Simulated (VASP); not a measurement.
Al36SiN35 (a cell with a defect): single point with PBE

The system is Al36SiN35 (a cell with a defect).

```
CELL_PARAMETERS angstrom
9.38927 0.00000 0.00000
-4.69464 8.13135 0.00000
0.00000 0.00000 10.03481
ATOMIC_POSITIONS crystal
Al 0.22465 0.11212 0.24983
Al 0.11292 0.22317 0.49868
Al 0.21683 0.10800 0.75262
Al 0.10917 0.22138 0.00228
Al 0.22476 0.44601 0.24982
Al 0.11047 0.55589 0.50033
Al 0.21679 0.44223 0.75266
Al 0.11015 0.55510 0.00234
Al 0.22136 0.77743 0.25024
Al 0.11049 0.88824 0.50034
Al 0.22138 0.77741 0.75129
Al 0.11016 0.88863 0.00231
Al 0.55281 0.11192 0.24977
Al 0.42865 0.19185 0.51181
Al 0.55661 0.10795 0.75264
Al 0.44191 0.21856 0.98828
Al 0.55485 0.44390 0.21319
Al 0.42846 0.57032 0.51184
Al 0.55469 0.44402 0.73303
Al 0.44193 0.55688 0.98834
Al 0.55284 0.77415 0.24976
Al 0.44292 0.88825 0.50033
Al 0.55652 0.78191 0.75265
Al 0.44371 0.88866 0.00233
Al 0.88814 0.11067 0.25297
Al 0.77573 0.22304 0.49855
Al 0.88808 0.11069 0.74924
Al 0.77749 0.22130 0.00233
Al 0.88689 0.44597 0.24972
Al 0.80680 0.57006 0.51173
Al 0.89080 0.44219 0.75264
Al 0.78019 0.55685 0.98828
Al 0.88667 0.77412 0.24979
Al 0.77562 0.88584 0.49865
Al 0.89076 0.78191 0.75261
Al 0.77742 0.88963 0.00227
N 0.21416 0.10278 0.44014
N 0.11080 0.22188 0.19247
N 0.21619 0.10886 0.94028
N 0.11040 0.22169 0.69002
N 0.21396 0.44549 0.44018
N 0.11072 0.55532 0.19119
N 0.21617 0.44143 0.94037
N 0.11084 0.55587 0.69080
N 0.22111 0.77767 0.44159
N 0.11058 0.88819 0.19111
N 0.22119 0.77763 0.94133
N 0.11082 0.88793 0.69080
N 0.55317 0.10248 0.44015
N 0.43973 0.21346 0.17548
N 0.55748 0.10890 0.94032
N 0.43810 0.21034 0.70157
N 0.44001 0.55895 0.17561
N 0.55444 0.44430 0.93381
N 0.43819 0.56048 0.70150
N 0.55332 0.78480 0.44010
N 0.44349 0.88812 0.19117
N 0.55735 0.78262 0.94033
N 0.44292 0.88786 0.69079
N 0.88793 0.11083 0.44229
N 0.77701 0.22174 0.19257
N 0.88788 0.11091 0.94091
N 0.77721 0.22162 0.68989
N 0.89625 0.44559 0.44007
N 0.78527 0.55898 0.17548
N 0.88991 0.44136 0.94032
N 0.78834 0.56063 0.70151
N 0.89595 0.78454 0.44009
N 0.77698 0.88804 0.19243
N 0.88991 0.78256 0.94028
N 0.77707 0.88834 0.68999
Si 0.55436 0.44422 0.43607
```

* Program: VASP 6.6.1
* Task: single point
* Functional: PBE
* Potentials or basis: VASP PAW PBE potentials, release 64 (Al, N, Si)
* Cutoff: 520 eV
* k mesh: 1 × 1 × 1, shifted
* Occupations: fermi-dirac, width 0.01 eV
* Spin: no spin polarisation

```
Largest force : 0.076 eV/Å
```

Forces in eV/Å, atoms in the order of the input:
```
Al   0.028 -0.020 -0.006
Al  -0.039  0.026 -0.004
Al   0.021 -0.019  0.006
Al  -0.026  0.012  0.006
Al   0.023 -0.015  0.003
Al  -0.020  0.023  0.007
Al   0.030 -0.010  0.001
Al  -0.027  0.015  0.003
Al   0.031 -0.020  0.004
Al  -0.042  0.022 -0.010
Al   0.023 -0.014  0.002
Al  -0.028  0.017  0.002
Al   0.029 -0.008  0.008
Al  -0.031  0.019 -0.003
Al   0.028 -0.016 -0.002
Al  -0.026  0.016  0.002
Al   0.030 -0.015  0.008
Al  -0.024  0.013 -0.008
Al   0.030 -0.017 -0.004
Al  -0.028  0.014  0.010
Al   0.027 -0.014  0.005
Al  -0.038  0.009  0.008
Al   0.024 -0.023  0.000
Al  -0.026  0.014  0.001
Al   0.023 -0.012  0.004
Al  -0.037  0.023 -0.003
Al   0.022 -0.016 -0.001
Al  -0.025  0.017  0.002
Al   0.023 -0.017  0.007
Al  -0.031  0.015 -0.001
Al   0.026 -0.015  0.000
Al  -0.027  0.013  0.005
Al   0.031 -0.013 -0.007
Al  -0.045  0.018 -0.001
Al   0.025 -0.010  0.004
Al  -0.023  0.014  0.001
N    0.046 -0.061  0.007
N   -0.038  0.017  0.000
N    0.043 -0.022  0.002
N   -0.037  0.017 -0.002
N    0.054 -0.024 -0.009
N   -0.039  0.023 -0.008
N    0.046 -0.020 -0.009
N   -0.033  0.022 -0.001
N    0.046 -0.025  0.003
N   -0.044  0.026  0.009
N    0.035 -0.020 -0.001
N   -0.039  0.022 -0.005
N    0.055  0.004 -0.008
N   -0.035  0.033  0.003
N    0.040 -0.027 -0.001
N   -0.034  0.032 -0.010
N   -0.057  0.022 -0.011
N    0.052 -0.029 -0.001
N   -0.054  0.035  0.012
N    0.047 -0.035 -0.001
N   -0.040  0.020 -0.007
N    0.044 -0.028 -0.004
N   -0.039  0.023 -0.001
N    0.036 -0.019 -0.001
N   -0.038  0.024 -0.010
N    0.034 -0.018  0.001
N   -0.044  0.021  0.006
N    0.023 -0.048 -0.001
N   -0.045  0.020  0.005
N    0.043 -0.026 -0.001
N   -0.041  0.014 -0.008
N    0.075 -0.006  0.009
N   -0.037  0.023  0.001
N    0.041 -0.023  0.002
N   -0.033  0.024 -0.002
Si   0.033 -0.015 -0.005
```

Levels at points of the mesh, in eV from the Fermi level:
```csv
k point,band 141,band 142,band 143,band 144,band 145,band 146,band 147,band 148
"(0.25, 0.25, 0.25)",-2.54,-0.58,-0.51,-0.32,2.75,2.88,3.04,3.11
```

Run time: 53 min on 1 thread of Intel(R) Xeon(R) Platinum 8259CL CPU @ 2.50GHz (Skylake/Cascade Lake), on a shared host, peak memory 1.1 GiB.

Caveat: the cell carries a net charge on a neutralising background, which shifts energy and pressure; the cell is charged against a uniform background, so pressure and absolute levels hang on convention.
